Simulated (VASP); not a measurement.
# MoS2 in VASP: single point with PBEsol+D4

Aim: the single point of MoS2 with PBEsol+D4.

All numbers are computed with VASP 6.6.1; they aren't measurements. Logs are shortened: lines on timing, memory, paths and dates and some standing lists are left out, and cuts for length are marked.

## 1. The cell of the first run

The cell holds a slab with vacuum, 3 atoms: a = 3.125 Å, b = 3.125 Å, c = 25.083 Å, α = 90.00°, β = 90.00°, γ = 120.00°.

## 2. Single point, PBEsol+D4

File INCAR:

```
ALGO     = Normal         # electronic algorithm
DIPOL    = 0.5 0.5 0.649
EDIFF    = 1E-6           # SCF threshold, eV
ENCUT    = 400            # plane-wave cutoff, eV
GGA      = PS             # functional
GGA_COMPAT= F            
IDIPOL   = 3            
ISIF     = 2              # what is computed and relaxed
ISMEAR   = 0              # smearing method
IVDW     = 13             # dispersion correction
LASPH    = T              # aspherical terms in the spheres
LCHARG   = F              # write CHGCAR
LDIPOL   = T            
LREAL    = F              # projectors in reciprocal space
LWAVE    = F              # write WAVECAR
NBANDS   = 20             # bands
NELM     = 120            # most SCF steps
NELMDL   = -8           
PREC     = Accurate       # precision mode
SIGMA    = 0.04           # smearing width, eV
```

File KPOINTS:

```
k-points
0
Gamma
  12 12 1
```

File POSCAR:

```
MoS2
1.0
    3.1251708047      0.0000000000      0.0000000000
   -1.5625854024      2.7064773081      0.0000000000
    0.0000000000      0.0000000000     25.0826816452
S Mo
2 1
Direct
    0.3333333333      0.6666666667      0.5862411715
    0.3333333333      0.6666666667      0.7121516557
    0.6666666667      0.3333333333      0.6500247309
```

Potentials or basis: VASP PAW PBE potentials, release 64 (S, Mo_sv).

Command:

```console
$ cat potpaw_PBE.64/S/POTCAR potpaw_PBE.64/Mo_sv/POTCAR > POTCAR
$ mpirun -np 1 vasp_std > vasp.out
```

OUTCAR:

```text
EDIFF = 1E-6
   ENCUT = 400
   GGA = PS
   ISIF = 2
   ISMEAR = 0
   IVDW = 13
   LASPH = T
   LREAL = F
   NELM = 120
   NELMDL = -8
   PREC = Accurate

 ion  position               nearest neighbor table
   1  0.333  0.667  0.586-   3 2.41   3 2.41   3 2.41
   2  0.333  0.667  0.712-   3 2.38   3 2.38   3 2.38
   3  0.667  0.333  0.650-   2 2.38   2 2.38   2 2.38   1 2.41   1 2.41   1 2.41

  LATTYP: Found a hexagonal cell.
 ALAT       =     3.1251708047
 C/A-ratio  =     8.0260194443

  Lattice vectors:

 A1 = (   3.1251708047,   0.0000000000,   0.0000000000)
 A2 = (  -1.5625854024,   2.7064773081,   0.0000000000)
 A3 = (   0.0000000000,   0.0000000000,  25.0826816452)

Analysis of symmetry for initial positions (statically):
=====================================================================
 Subroutine PRICEL returns:
 Original cell was already a primitive cell.

 Routine SETGRP: Setting up the symmetry group for a
 hexagonal supercell.

 Subroutine GETGRP returns: Found  6 space group operations
 (whereof  6 operations were pure point group operations)
 out of a pool of 24 trial point group operations.

The static configuration has the point symmetry C_3v.

Analysis of symmetry for dynamics (positions and initial velocities):
=====================================================================
 Subroutine PRICEL returns:
 Original cell was already a primitive cell.

 Routine SETGRP: Setting up the symmetry group for a
 hexagonal supercell.

 Subroutine GETGRP returns: Found  6 space group operations
 (whereof  6 operations were pure point group operations)
 out of a pool of 24 trial point group operations.

The dynamic configuration has the point symmetry C_3v.

 Subroutine INISYM returns: Found  6 space group operations
 (whereof  6 operations are pure point group operations),
 and found     1 'primitive' translations

----------------------------------------------------------------------------------------

                                     Primitive cell

  volume of cell :     212.1544

  direct lattice vectors                    reciprocal lattice vectors
     3.125170805  0.000000000  0.000000000     0.319982511  0.184741989  0.000000000
    -1.562585402  2.706477308  0.000000000     0.000000000  0.369483977  0.000000000
     0.000000000  0.000000000 25.082681645     0.000000000  0.000000000  0.039868145

  length of vectors
     3.125170805  3.125170805 25.082681645     0.369483977  0.369483977  0.039868145
[... 82 lines left out ...]
   NFREE  =      0    steps in history (QN), initial steepest desc. (CG)
   ISIF   =      2    stress and relaxation
   ISYM   =      2    0-nonsym 1-usesym 2-fastsym
   POTIM  = 0.5000    time-step for ionic-motion
   TEBEG  =    0.0;   TEEND  =   0.0 temperature during run
   PSTRESS=    0.0 pullay stress
   NELECT =      26.0000    total number of electrons
   NUPDOWN=      -1.0000    fix difference up-down
   EMIN   =  10.00;   EMAX   =-10.00  energy-range for DOS
   EFERMI =   0.00;   METHOD = LEGACY
   ISMEAR =     0;   SIGMA  =   0.04  broadening in eV -4-tet -1-fermi 0-gaus
   EFERMI_NEDOS =   21; number of points for ismear=-14 and -15
   IALGO  =     38    algorithm
   IMIX   =      4    mixing-type and parameters
     AMIX     =   0.40;   BMIX     =  1.00
     AMIX_MAG =   1.60;   BMIX_MAG =  1.00
  volume/ion in A,a.u.               =      70.72       477.23
  Fermi-wavevector in a.u.,A,eV,Ry     =   0.813171  1.536670  8.996814  0.661247
  Thomas-Fermi vector in A             =   1.922848
   LORBIT       =      0    0 simple, 1 ext, 2 COOP (PROOUT), +10 PAW based schemes
   GGA     = PS    functional components
   LHFCALC =     F    Hartree Fock is set to
   AEXX    =    0.0000 exact exchange contribution
   IVDW    =    13    specifies the selected vdW correction
   LEPSILON=     F    determine dielectric tensor
   LRPA    =     F    only Hartree local field effects (RPA)
 non-spin polarized calculation
 Gauss-broadening in eV      SIGMA  =   0.04
  energy-cutoff  :      400.00
  volume of cell :      212.15
 maximum number of plane-waves:      3879
   NGX = 11   NGY = 11   NGZ = 81

 dipolmoment           0.000000      0.000000     -0.001094 electrons x Angstroem

 number of electron      26.0000002 magnetization

 dipolmoment           0.000000      0.000000      0.001430 electrons x Angstroem

 Free energy of the ion-electron system (eV)
  ---------------------------------------------------
  ext. energy  EPLUGINS =         0.00000000
  ---------------------------------------------------
  free energy    TOTEN  =       -23.40947930 eV

  energy without entropy =      -23.40947930  energy(sigma->0) =      -23.40947930

 E-fermi :  -2.3952     XC(G=0):  -3.1338

 val. band max:       -2.6970830742   @ k =   0.3333   0.3333   0.0000
 cond. band min:      -0.8338777739   @ k =   0.1667   0.1667   0.0000
 fundamental gap:      1.8632053003
 Fermi energy:        -2.3952068518

 k-point     1 :       0.0000    0.0000    0.0000
  band No.  band energies     occupation
      1     -63.4041      2.00000
      2     -37.6249      2.00000
      3     -37.3375      2.00000
      4     -37.3375      2.00000
      5     -16.9354      2.00000
      6     -15.6345      2.00000
[... 426 lines left out ...]
     19       4.8531      0.00000
     20       6.9536      0.00000

------------------------ aborting loop because EDIFF is reached ----------------------------------------

 vacuum level on the upper side and lower side of the slab       (xc-potential included)         0.007        -0.023

  DFT-D4 for vdW energy calculation

  Edisp (eV):   -0.51272

  FORCE on cell =-STRESS in cart. coord.  units (eV):
  Direction    XX          YY          ZZ          XY          YZ          ZX
  --------------------------------------------------------------------------------------
  -------------------------------------------------------------------------------------
  Total      -0.44657    -0.44657    -1.17035     0.00000    -0.00000    -0.00000
  in kB      -3.37246    -3.37246    -8.83842     0.00000    -0.00000    -0.00000
  external pressure =       -5.19 kB  Pullay stress =        0.00 kB

 VOLUME and BASIS-vectors are now :
 -----------------------------------------------------------------------------
  energy-cutoff  :      400.00
  volume of cell :      212.15
      direct lattice vectors                 reciprocal lattice vectors
     3.125170805  0.000000000  0.000000000     0.319982511  0.184741989  0.000000000
    -1.562585402  2.706477308  0.000000000     0.000000000  0.369483977  0.000000000
     0.000000000  0.000000000 25.082681645     0.000000000  0.000000000  0.039868145

 POSITION                                       TOTAL-FORCE (eV/Angst)
 -----------------------------------------------------------------------------------
     -0.00000      1.80432     14.70450        -0.000000      0.000000      0.651198
     -0.00000      1.80432     17.86267         0.000000      0.000000     -0.015119
      1.56259      0.90216     16.30436         0.000000      0.000000     -0.636079
 -----------------------------------------------------------------------------------
    total drift:                               -0.000001      0.000001     -0.000265

  FREE ENERGIE OF THE ION-ELECTRON SYSTEM (eV)
  ---------------------------------------------------
  free  energy   TOTEN  =       -23.9222040576 eV

  energy  without entropy=      -23.9222040576  energy(sigma->0) =      -23.92220406

 vacuum level on the upper side and lower side of the slab         3.199         3.168
```

stdout:

```text
POSCAR found type information on POSCAR S Mo
 POSCAR found :  2 types and       3 ions
 scaLAPACK will be used
 -----------------------------------------------------------------------------
|                                                                             |
|                                                                             |
|     You enforced a specific xc type in the INCAR file but a different       |
|     I HOPE YOU KNOW WHAT YOU ARE DOING!                                     |
|                                                                             |
 -----------------------------------------------------------------------------

 LDA part: xc-table for (Slater+PW92), standard interpolation
 POSCAR, INCAR and KPOINTS ok, starting setup
 FFT: planning ... GRIDC
 FFT: planning ... GRID_SOFT
 FFT: planning ... GRID
 WAVECAR not read
 entering main loop
```

Wall time 51 s (1 thread of AMD EPYC 9R45 (Zen 5), shared host); peak memory 0.22 GiB.

What came out:

- Free energy: -23.9222 eV
- Largest force: 0.651 eV/Å
- Band gap on the k mesh: 1.86 eV (least direct gap 1.90 eV)
- Dispersion energy per atom: -0.171 eV

Forces on the atoms (eV/Å):
```
S    0.000  0.000  0.651
S    0.000  0.000 -0.015
Mo   0.000  0.000 -0.636
```

Caveat: the PAW data sets were made with another functional, which shifts forces and pressure a little.
